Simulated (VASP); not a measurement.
# CoO (F-43m) in VASP: further runs, part 2 of 2

VASP 6.6.1.

### 3 Single point, PBE, collinear spin, ferromagnetic start

This run uses another cell than the first one, of 12.87 Å³/atom.

Contents of INCAR:

```
PREC = Accurate
ENCUT = 700
EDIFF = 1E-6
ISMEAR = -1
SIGMA = 0.05
LREAL = F
LASPH = T
NELM = 200
ALGO = Normal
ISIF = 2
LWAVE = F
LCHARG = T
ISPIN = 2
MAGMOM = 3.5 0
LORBIT = 11
LMAXMIX = 4
GGA = PE
LELF = T
LVHAR = T
NBANDS = 22
GGA_COMPAT = F
```

Contents of KPOINTS:

```
regular mesh
0
Gamma
  10 10 10
```

Contents of POSCAR:

```
CoO
1.0
    0.0000000000      2.3436418400      2.3436418400
    2.3436418400      0.0000000000      2.3436418400
    2.3436418400      2.3436418400      0.0000000000
Co O
1 1
Direct
    0.0000000000      0.0000000000      0.0000000000
    0.2500000000      0.2500000000      0.2500000000
```

Potentials or basis: VASP PAW PBE potentials, release 64 (Co_sv, O).

Command:

```sh
> cat potpaw_PBE.64/Co_sv/POTCAR potpaw_PBE.64/O/POTCAR > POTCAR
> mpirun -np 1 vasp_std > vasp.out
```

OUTCAR:

```text
PREC = Accurate
   ENCUT = 700
   EDIFF = 1E-6
   ISMEAR = -1
   LREAL = F
   LASPH = T
   NELM = 200
   ISIF = 2
   ISPIN = 2
   LORBIT = 11
   GGA = PE

 ion  position               nearest neighbor table
   1  0.000  0.000  0.000-   2 2.03   2 2.03   2 2.03   2 2.03
   2  0.250  0.250  0.250-   1 2.03   1 2.03   1 2.03   1 2.03

  LATTYP: Found a face centered cubic cell.
 ALAT       =     4.6872836800

  Lattice vectors:

 A1 = (   0.0000000000,   2.3436418400,   2.3436418400)
 A2 = (   2.3436418400,   0.0000000000,   2.3436418400)
 A3 = (   2.3436418400,   2.3436418400,   0.0000000000)

Analysis of symmetry for initial positions (statically):
=====================================================================
 Subroutine PRICEL returns:
 Original cell was already a primitive cell.

 Routine SETGRP: Setting up the symmetry group for a
 face centered cubic supercell.

 Subroutine GETGRP returns: Found 24 space group operations
 (whereof 24 operations were pure point group operations)
 out of a pool of 48 trial point group operations.

[... 786 lines left out ...]

 spin component 2

 k-point     1 :       0.0000    0.0000    0.0000
  band No.  band energies     occupation
      1     -88.1399      1.00000
      2     -51.4693      1.00000
      3     -51.4692      1.00000
      4     -51.4691      1.00000
      5     -13.1488      1.00000
      6       1.2760      1.00000
[... 589 lines left out ...]
     21      30.9205      0.00000
     22      32.6036      0.00000

 [... further k-points ...]
[... 5 lines left out ...]
  --------------------------------------------------------------------------------------
  -------------------------------------------------------------------------------------
  Total       -2.0705227     -2.0705227     -2.0705227     -0.0000000     -0.0000000      0.0000000
  in kB     -128.8507199   -128.8507199   -128.8507199     -0.0000000     -0.0000000      0.0000000
  external PRESSURE =    -128.8507199 kB  Pullay stress =       0.0000000 kB

 VOLUME and BASIS-vectors are now :
 -----------------------------------------------------------------------------
  energy-cutoff  :      700.00
  volume of cell :       25.75
      direct lattice vectors                 reciprocal lattice vectors
     0.000000000  2.343641840  2.343641840    -0.213343179  0.213343179  0.213343179
     2.343641840  0.000000000  2.343641840     0.213343179 -0.213343179  0.213343179
     2.343641840  2.343641840  0.000000000     0.213343179  0.213343179 -0.213343179

 POSITION                                       TOTAL-FORCE (eV/Angst)
 -----------------------------------------------------------------------------------
      0.00000      0.00000      0.00000        -0.000000      0.000000      0.000000
      1.17182      1.17182      1.17182         0.000000     -0.000000     -0.000000
 -----------------------------------------------------------------------------------
    total drift:                               -0.000000     -0.000000     -0.000000

  FREE ENERGIE OF THE ION-ELECTRON SYSTEM (eV)
  ---------------------------------------------------
  free  energy   TOTEN  =       -13.3409155373 eV

  energy  without entropy=      -13.3282459132  energy(sigma->0) =      -13.33458073

 total charge

# of ion       s       p       d       tot
------------------------------------------
    1        2.151   6.066   6.655  14.873
    2        1.546   3.399   0.000   4.945
--------------------------------------------------
tot          3.698   9.465   6.655  19.818

 magnetization (x)

# of ion       s       p       d       tot
------------------------------------------
    1        0.013   0.019   2.455   2.487
    2        0.020   0.297   0.000   0.317
--------------------------------------------------
tot          0.033   0.317   2.455   2.805
```

stdout:

```text
POSCAR found type information on POSCAR CoO
 POSCAR found :  2 types and       2 ions
 scaLAPACK will be used
 LDA part: xc-table for (Slater+PW92), standard interpolation
 POSCAR, INCAR and KPOINTS ok, starting setup
 FFT: planning ... GRIDC
 FFT: planning ... GRID_SOFT
 FFT: planning ... GRID
 WAVECAR not read
 entering main loop
```

It took 2.5 min on 1 thread of Intel Xeon 6975P-C (Granite Rapids), shared host; peak memory 0.21 GiB.

Results:

- Free energy: -13.3409 eV
- Pressure: -12.9 GPa
- Band gap on the k mesh: zero (filled and empty bands overlap)
- Net moment: 2.98 μB per cell
- Site moments: Co +2.49; O +0.32 μB
- Valence electrons inside the program's atomic spheres: Co 14.87; O 4.95

Caveat: the cell stands under tension; a cell with one magnetic atom can't hold antiferromagnetic order, which such compounds often take; semilocal functionals often make such compounds metallic where correlation or magnetic order opens a gap, which also shifts bond lengths.
